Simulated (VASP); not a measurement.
# Cs2VH6 (Fm-3m) in VASP: further runs

The runs below take Cs2VH6 through single point, relaxation of cell and atoms, with PBE.

Program: VASP 6.6.1. These are calculated values, not measurements. Logs are shortened: lines on timing, memory, paths and dates and some standing lists are left out, and cuts for length are marked.

## (1) The cell of the first run

It takes space group Fm-3m (No. 225, cubic). Conventional cell: a = 8.553 Å, b = 8.553 Å, c = 8.553 Å, α = 90.00°, β = 90.00°, γ = 90.00°. Cs (site symmetry -43m) has 12 H at 3.07 Å and 4 V at 3.70 Å within 4.0 Å. Within 2.1 Å of V (site symmetry m-3m) lie 6 H at 1.59 Å. H (site symmetry 4mm) has 1 V at 1.59 Å within 2.1 Å.

The cell was generated, and may not be a known phase.

## (2) Single point, PBE, collinear spin, ferromagnetic start

INCAR reads:

```
ALGO = Normal ; EDIFF = 1E-6
ENCUT = 520 ; GGA = PE
ISIF = 2 ; ISMEAR = 0
ISPIN = 2 ; LASPH = T
LCHARG = T ; LELF = T
LMAXMIX = 4 ; LORBIT = 11
LREAL = F ; LVHAR = T
LWAVE = F ; MAGMOM = 0 0 2 0 0 0 0 0 0
NBANDS = 32 ; NELM = 150
PREC = Accurate ; SIGMA = 0.1
```

KPOINTS reads:

```
k-points
0
Gamma
  4 4 4
```

POSCAR reads:

```
Cs2VH6
1.0
    0.0000000000      4.2764795500      4.2764795500
    4.2764795500      0.0000000000      4.2764795500
    4.2764795500      4.2764795500      0.0000000000
Cs V H
2 1 6
Direct
    0.2500000000      0.2500000000      0.2500000000
    0.7500000000      0.7500000000      0.7500000000
    0.0000000000      0.0000000000      0.0000000000
    0.1862282200      0.8137717800      0.8137717800
    0.8137717800      0.1862282200      0.1862282200
    0.8137717800      0.1862282200      0.8137717800
    0.1862282200      0.8137717800      0.1862282200
    0.8137717800      0.8137717800      0.1862282200
    0.1862282200      0.1862282200      0.8137717800
```

Potentials or basis: VASP PAW PBE potentials, release 64 (Cs_sv, V_sv, H).

Started as:

```
$ cat potpaw_PBE.64/Cs_sv/POTCAR potpaw_PBE.64/V_sv/POTCAR potpaw_PBE.64/H/POTCAR > POTCAR
$ mpirun -np 1 vasp_std > vasp.out
```

OUTCAR:

```text
EDIFF = 1E-6
   ENCUT = 520
   GGA = PE
   ISIF = 2
   ISMEAR = 0
   ISPIN = 2
   LASPH = T
   LORBIT = 11
   LREAL = F
   NELM = 150
   PREC = Accurate

 ion  position               nearest neighbor table
   1  0.250  0.250  0.250-
   2  0.750  0.750  0.750-
   3  0.000  0.000  0.000-   4 1.59   5 1.59   6 1.59   7 1.59   8 1.59   9 1.59
   4  0.186  0.814  0.814-   3 1.59
   5  0.814  0.186  0.186-   3 1.59
   6  0.814  0.186  0.814-   3 1.59
   7  0.186  0.814  0.186-   3 1.59
   8  0.814  0.814  0.186-   3 1.59
   9  0.186  0.186  0.814-   3 1.59

  LATTYP: Found a face centered cubic cell.
 ALAT       =     8.5529591000

  Lattice vectors:

 A1 = (   0.0000000000,   4.2764795500,   4.2764795500)
 A2 = (   4.2764795500,   0.0000000000,   4.2764795500)
 A3 = (   4.2764795500,   4.2764795500,   0.0000000000)

Analysis of symmetry for initial positions (statically):
=====================================================================
 Subroutine PRICEL returns:
 Original cell was already a primitive cell.

 Routine SETGRP: Setting up the symmetry group for a
 face centered cubic supercell.

 Subroutine GETGRP returns: Found 48 space group operations
 (whereof 48 operations were pure point group operations)
 out of a pool of 48 trial point group operations.

The static configuration has the point symmetry O_h .

Analysis of symmetry for dynamics (positions and initial velocities):
=====================================================================
 Subroutine PRICEL returns:
 Original cell was already a primitive cell.

 Routine SETGRP: Setting up the symmetry group for a
 face centered cubic supercell.

 Subroutine GETGRP returns: Found 48 space group operations
 (whereof 48 operations were pure point group operations)
 out of a pool of 48 trial point group operations.

The dynamic configuration has the point symmetry O_h .

Analysis of structural, dynamic, and magnetic symmetry:
=====================================================================
 Subroutine PRICEL returns:
 Original cell was already a primitive cell.

 Routine SETGRP: Setting up the symmetry group for a
 face centered cubic supercell.

 Subroutine GETGRP returns: Found 48 space group operations
 (whereof 48 operations were pure point group operations)
 out of a pool of 48 trial point group operations.

The overall configuration has the point symmetry O_h .

 Subroutine INISYM returns: Found 48 space group operations
 (whereof 48 operations are pure point group operations),
 and found     1 'primitive' translations

----------------------------------------------------------------------------------------

                                     Primitive cell

  volume of cell :     156.4189

  direct lattice vectors                    reciprocal lattice vectors
     0.000000000  4.276479550  4.276479550    -0.116918600  0.116918600  0.116918600
     4.276479550  0.000000000  4.276479550     0.116918600 -0.116918600  0.116918600
     4.276479550  4.276479550  0.000000000     0.116918600  0.116918600 -0.116918600

  length of vectors
     6.047855379  6.047855379  6.047855379     0.202508955  0.202508955  0.202508955

  position of ions in fractional coordinates (direct lattice)
     0.250000000  0.250000000  0.250000000
     0.750000000  0.750000000  0.750000000
     0.000000000  0.000000000  0.000000000
     0.186228220  0.813771780  0.813771780
     0.813771780  0.186228220  0.186228220
     0.813771780  0.186228220  0.813771780
     0.186228220  0.813771780  0.186228220
     0.813771780  0.813771780  0.186228220
     0.186228220  0.186228220  0.813771780

  ion indices of the primitive-cell ions
   primitive index   ion index
                 1           1
                 2           2
                 3           3
                 4           4
                 5           5
                 6           6
                 7           7
[... 33 lines left out ...]
  0.500000  0.000000  0.000000      4.000000
  0.250000  0.250000  0.000000      6.000000
  0.500000  0.250000  0.000000     24.000000
 -0.250000  0.250000  0.000000     12.000000
  0.500000  0.500000  0.000000      3.000000
 -0.250000  0.500000  0.250000      6.000000
   k-points           NKPTS =      8   k-points in BZ     NKDIM =      8   number of bands    NBANDS=     32
   number of dos      NEDOS =    301   number of ions     NIONS =      9
   total plane-waves  NPLWV = 110592
   dimension x,y,z NGX =    48 NGY =   48 NGZ =   48
   dimension x,y,z NGXF=    96 NGYF=   96 NGZF=   96
   ions per type =               2   1   6
   NGX,Y,Z   is equivalent  to a cutoff of  13.19, 13.19, 13.19 a.u.
   NGXF,Y,Z  is equivalent  to a cutoff of  26.39, 26.39, 26.39 a.u.
 SYSTEM =  unknown system
   PREC   = accura    normal or accurate (medium, high low for compatibility)
   ISTART =      0    job   : 0-new  1-cont  2-samecut
   ICHARG =      2    charge: 1-file 2-atom 10-const
   ISPIN  =      2    spin polarized calculation?
   LNONCOLLINEAR =      F non collinear calculations
   LSORBIT =      F    spin-orbit coupling
   LASPH  =      T    aspherical Exc in radial PAW
   ENCUT  =  520.0 eV  38.22 Ry    6.18 a.u.  11.25 11.25 11.25*2*pi/ulx,y,z
   NELM   =    150;   NELMIN=  2; NELMDL= -5     # of ELM steps
   EDIFF  = 0.1E-05   stopping-criterion for ELM
   LREAL  =      F    real-space projection
[... 7 lines left out ...]
   TEBEG  =    0.0;   TEEND  =   0.0 temperature during run
   PSTRESS=    0.0 pullay stress
   NELECT =      37.0000    total number of electrons
   NUPDOWN=      -1.0000    fix difference up-down
   EMIN   =  10.00;   EMAX   =-10.00  energy-range for DOS
   EFERMI =   0.00;   METHOD = LEGACY
   ISMEAR =     0;   SIGMA  =   0.10  broadening in eV -4-tet -1-fermi 0-gaus
   EFERMI_NEDOS =   21; number of points for ismear=-14 and -15
   IALGO  =     38    algorithm
   IMIX   =      4    mixing-type and parameters
     AMIX     =   0.40;   BMIX     =  1.00
     AMIX_MAG =   1.60;   BMIX_MAG =  1.00
  volume/ion in A,a.u.               =      17.38       117.29
  Fermi-wavevector in a.u.,A,eV,Ry     =   1.012463  1.913277 13.947068  1.025081
  Thomas-Fermi vector in A             =   2.145574
   LORBIT       =     11    0 simple, 1 ext, 2 COOP (PROOUT), +10 PAW based schemes
   GGA     = PE    functional components
   LHFCALC =     F    Hartree Fock is set to
   AEXX    =    0.0000 exact exchange contribution
   IVDW    =     0    specifies the selected vdW correction
   LEPSILON=     F    determine dielectric tensor
   LRPA    =     F    only Hartree local field effects (RPA)
 spin polarized calculation
 Gauss-broadening in eV      SIGMA  =   0.10
  energy-cutoff  :      520.00
  volume of cell :      156.42
 maximum number of plane-waves:      4279
 NGX is ok and might be reduce to    48

 number of electron      37.0000005 magnetization       0.9999927

 Free energy of the ion-electron system (eV)
  ---------------------------------------------------
  ext. energy  EPLUGINS =         0.00000000
  ---------------------------------------------------
  free energy    TOTEN  =       -28.96637368 eV

  energy without entropy =      -28.90303873  energy(sigma->0) =      -28.93470621

 E-fermi :   0.1957     XC(G=0):  -7.8880

 val. band max:        0.1886759004   @ k =  -0.2500   0.2500   0.0000
 cond. band min:       0.2186669334   @ k =   0.5000   0.5000   0.0000
 fundamental gap:      0.0299910330
 Fermi energy:         0.1956876600

 spin component 1

 k-point     1 :       0.0000    0.0000    0.0000
  band No.  band energies     occupation
      1     -64.4766      1.00000
      2     -38.3181      1.00000
      3     -38.3181      1.00000
      4     -38.3181      1.00000
      5     -20.3447      1.00000
      6     -20.1940      1.00000
[... 253 lines left out ...]
     29       7.7544      0.00000
     30       7.7835      0.00000
 Fermi energy:         0.1956876600

 spin component 2

 k-point     1 :       0.0000    0.0000    0.0000
  band No.  band energies     occupation
      1     -63.5261      1.00000
      2     -37.3750      1.00000
      3     -37.3750      1.00000
      4     -37.3750      1.00000
      5     -20.3422      1.00000
      6     -20.1918      1.00000
[... 253 lines left out ...]
     29       7.7571      0.00000
     30       7.9002      0.00000
 [bands above 30 left out]

------------------------ aborting loop because EDIFF is reached ----------------------------------------

  FORCE on cell =-STRESS in cart. coord.  units (eV):
  Direction    XX          YY          ZZ          XY          YZ          ZX
  --------------------------------------------------------------------------------------
  -------------------------------------------------------------------------------------
  Total        9.3249077      9.3249077      9.3249077      0.0000000      0.0000000     -0.0000000
  in kB       95.5137577     95.5137577     95.5137577      0.0000000      0.0000000     -0.0000000
  external PRESSURE =      95.5137577 kB  Pullay stress =       0.0000000 kB

 VOLUME and BASIS-vectors are now :
 -----------------------------------------------------------------------------
  energy-cutoff  :      520.00
  volume of cell :      156.42
      direct lattice vectors                 reciprocal lattice vectors
     0.000000000  4.276479550  4.276479550    -0.116918600  0.116918600  0.116918600
     4.276479550  0.000000000  4.276479550     0.116918600 -0.116918600  0.116918600
     4.276479550  4.276479550  0.000000000     0.116918600  0.116918600 -0.116918600

 POSITION                                       TOTAL-FORCE (eV/Angst)
 -----------------------------------------------------------------------------------
      2.13824      2.13824      2.13824         0.000000      0.000000     -0.000000
      6.41472      6.41472      6.41472         0.000000      0.000000     -0.000000
      0.00000      0.00000      0.00000         0.000000      0.000000     -0.000000
      6.96016      4.27648      4.27648        -2.052577      0.000000     -0.000000
      1.59280      4.27648      4.27648         2.052577      0.000000     -0.000000
      4.27648      6.96016      4.27648         0.000000     -2.052577     -0.000000
      4.27648      1.59280      4.27648         0.000000      2.052577     -0.000000
      4.27648      4.27648      6.96016         0.000000      0.000000     -2.052577
      4.27648      4.27648      1.59280         0.000000      0.000000      2.052577
 -----------------------------------------------------------------------------------
    total drift:                                0.000000     -0.000000     -0.000000

  FREE ENERGIE OF THE ION-ELECTRON SYSTEM (eV)
  ---------------------------------------------------
  free  energy   TOTEN  =       -28.9663736831 eV

  energy  without entropy=      -28.9030387326  energy(sigma->0) =      -28.93470621

 total charge

# of ion       s       p       d       tot
------------------------------------------
    1        1.841   4.699   0.044   6.584
    2        1.841   4.699   0.044   6.584
    3        2.393   6.493   2.821  11.707
    4        0.584   0.009   0.000   0.593
    5        0.584   0.009   0.000   0.593
    6        0.584   0.009   0.000   0.593
    7        0.584   0.009   0.000   0.593
    8        0.584   0.009   0.000   0.593
    9        0.584   0.009   0.000   0.593
--------------------------------------------------
tot          9.576  15.945   2.909  28.430

 magnetization (x)

# of ion       s       p       d       tot
------------------------------------------
    1        0.001   0.000   0.001   0.003
    2        0.001   0.000   0.001   0.003
    3        0.012   0.018   0.885   0.915
    4       -0.008   0.002   0.000  -0.006
    5       -0.008   0.002   0.000  -0.006
    6       -0.008   0.002   0.000  -0.006
    7       -0.008   0.002   0.000  -0.006
    8       -0.008   0.002   0.000  -0.006
    9       -0.008   0.002   0.000  -0.006
--------------------------------------------------
tot         -0.032   0.029   0.888   0.885
```

It took 2.7 min on 1 thread of Intel Xeon Platinum 8375C at 2.90GHz (Ice Lake), shared host; peak memory 0.42 GiB.

What came out:

```
Free energy                                           : -28.9664 eV
Pressure                                              : 9.6 GPa
Largest force                                         : 2.053 eV/Å
Band gap on the k mesh                                : zero (filled and empty bands overlap)
Net moment                                            : 1.00 μB per cell
Site moments                                          : Cs +0.00; V +0.92; H -0.01 μB
Valence electrons inside the program's atomic spheres : Cs 6.58; V 11.71; H 0.59
```

Forces on the atoms (eV/Å):
```
Cs   0.000  0.000  0.000
Cs   0.000  0.000  0.000
V    0.000  0.000  0.000
H   -2.053  0.000  0.000
H    2.053  0.000  0.000
H    0.000 -2.053  0.000
H    0.000  2.053  0.000
H    0.000  0.000 -2.053
H    0.000  0.000  2.053
```

Levels at points of the mesh, in eV from the Fermi level:
Spin up:
```csv
k point,band 15,band 16,band 17,band 18,band 19,band 20,band 21,band 22,band 23,band 24
"(0.00, 0.00, 0.00)",-3.24,-1.62,-1.62,-1.62,0.13,0.13,0.13,3.98,3.98,4.51
"(0.50, 0.00, 0.00)",-3.17,-1.36,-1.18,-1.18,-0.05,0.06,0.06,4.32,4.32,4.92
"(0.50, 0.50, 0.00)",-3.08,-1.76,-0.82,-0.82,-0.09,0.02,0.02,3.18,4.76,4.81
```
Spin down:
| k point | band 16 | band 17 | band 18 | band 19 | band 20 | band 21 |
| --- | --- | --- | --- | --- | --- | --- |
| (0.00, 0.00, 0.00) | -1.57 | -1.57 | -1.57 | 1.18 | 1.18 | 1.18 |
| (0.50, 0.00, 0.00) | -1.32 | -1.12 | -1.12 | 0.96 | 1.10 | 1.10 |
| (0.50, 0.50, 0.00) | -1.71 | -0.77 | -0.77 | 0.89 | 1.05 | 1.05 |

Caveat: the cell stands under pressure; spin-orbit coupling is left out, which moves the levels of the heavy elements; forces of over 1 eV/Å act on the atoms, so gaps and moduli don't describe the material at rest.

## (3) Single point, PBE, collinear spin, ferromagnetic start

This run uses another cell than the first one, of 21.33 Å³/atom.

INCAR reads:

```
SYSTEM = Cs2VH6
  ALGO = Normal
  EDIFF = 1E-6
  ENCUT = 520
  GGA = PE
  ISIF = 2
  ISMEAR = 0
  ISPIN = 2
  LASPH = .True.
  LCHARG = .True.
  LELF = .True.
  LMAXMIX = 4
  LORBIT = 11
  LREAL = .False.
  LVHAR = .True.
  LWAVE = .False.
  MAGMOM = 0 0 2 0 0 0 0 0 0
  NBANDS = 32
  NELM = 150
  PREC = Accurate
  SIGMA = 0.1
```

KPOINTS reads:

```
k-points
0
Gamma
  4 4 4
  0 0 0
```

POSCAR reads:

```
Cs2VH6
1.0
    0.0000000000      4.5789574108      4.5789574108
    4.5789574108      0.0000000000      4.5789574108
    4.5789574108      4.5789574108      0.0000000000
Cs V H
2 1 6
Direct
    0.2500000000      0.2500000000      0.2500000000
    0.7500000000      0.7500000000      0.7500000000
    0.0000000000      0.0000000000      0.0000000000
    0.1921100665      0.8078899335      0.8078899335
    0.8078899335      0.1921100665      0.1921100665
    0.8078899335      0.1921100665      0.8078899335
    0.1921100665      0.8078899335      0.1921100665
    0.8078899335      0.8078899335      0.1921100665
    0.1921100665      0.1921100665      0.8078899335
```

Potentials or basis: VASP PAW PBE potentials, release 64 (Cs_sv, V_sv, H).

Started as:

```
$ cat potpaw_PBE.64/Cs_sv/POTCAR potpaw_PBE.64/V_sv/POTCAR potpaw_PBE.64/H/POTCAR > POTCAR
$ mpirun -np 1 vasp_std > vasp.out
```

It took 3.2 min on 1 thread of Intel Xeon Platinum 8375C at 2.90GHz (Ice Lake), shared host; peak memory 0.44 GiB.

Results (log left out):

```yaml
Free_energy: -30.1834 eV
Pressure: 0.1 GPa
Band_gap_on_the_k_mesh: zero (filled and empty bands overlap)
Net_moment: 1.00 μB per cell
Site_moments: Cs +0.00; V +0.96; H -0.01 μB
Valence_electrons_inside_the_program's_atomic_spheres: Cs 6.57; V 11.30; H 0.54
```

Levels at points of the mesh, in eV from the Fermi level:
Spin up:
| k point | band 16 | band 17 | band 18 | band 19 | band 20 | band 21 |
| --- | --- | --- | --- | --- | --- | --- |
| (0.00, 0.00, 0.00) | -1.33 | -1.33 | -1.33 | 0.07 | 0.07 | 0.07 |
| (0.50, 0.00, 0.00) | -1.33 | -1.05 | -1.05 | -0.01 | 0.05 | 0.05 |
| (0.50, 0.50, 0.00) | -1.51 | -0.88 | -0.88 | -0.03 | 0.03 | 0.03 |
Spin down:
```
           k point  band 14  band 15  band 16  band 17  band 18  band 19  band 20  band 21  band 22  band 23
(0.00, 0.00, 0.00)    -2.25    -2.25    -1.31    -1.31    -1.31     1.19     1.19     1.19     3.78     3.78
(0.50, 0.00, 0.00)    -2.23    -2.23    -1.32    -1.03    -1.03     1.07     1.15     1.15     3.86     3.86
(0.50, 0.50, 0.00)    -2.27    -2.17    -1.49    -0.86    -0.86     1.02     1.13     1.13     3.03     4.61
```

Caveat: spin-orbit coupling is left out, which moves the levels of the heavy elements.

(Part 1 of 2 ends here.)

The gap in the log of VASP goes by the Fermi energy; the results here count the filled bands.